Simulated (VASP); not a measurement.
A run of VASP 6.6.1 is set up as follows.

File INCAR:

```
ALGO = Normal ; EDIFF = 1E-6
ENCUT = 500 ; GGA = PE
GGA_COMPAT = F ; ISIF = 2
ISMEAR = 0 ; IVDW = 12
LASPH = T ; LCHARG = T
LELF = T ; LREAL = F
LVHAR = T ; LWAVE = F
NBANDS = 13 ; NELM = 120
PREC = Accurate ; SIGMA = 0.1
```

The input KPOINTS:

```
k-points
0
Gamma
  14 14 14
```

The input POSCAR:

```
Pb
1.0
    0.0000000000      2.4791079886      2.4791079886
    2.4791079886      0.0000000000      2.4791079886
    2.4791079886      2.4791079886      0.0000000000
Pb
1
Direct
    0.0000000000      0.0000000000      0.0000000000
```

Potentials or basis: VASP PAW PBE potentials, release 64 (Pb_d).

Run with:

```console
$ cat potpaw_PBE.64/Pb_d/POTCAR > POTCAR
$ mpirun -np 1 vasp_std > vasp.out
```

(1) Predict the band gap on the k mesh.

(2) What does it give for the pressure?

Results:

(1) zero (bands 7 and 8 overlap by 8.93 eV).

(2) 0.0 GPa.

Caveat: spin-orbit coupling is left out, which moves the levels of the heavy elements.

Run time: the PBE+D3(BJ) single point behind this took 18 s on one MPI rank of Intel Xeon (Emerald Rapids). The host was shared, so the time is rough.
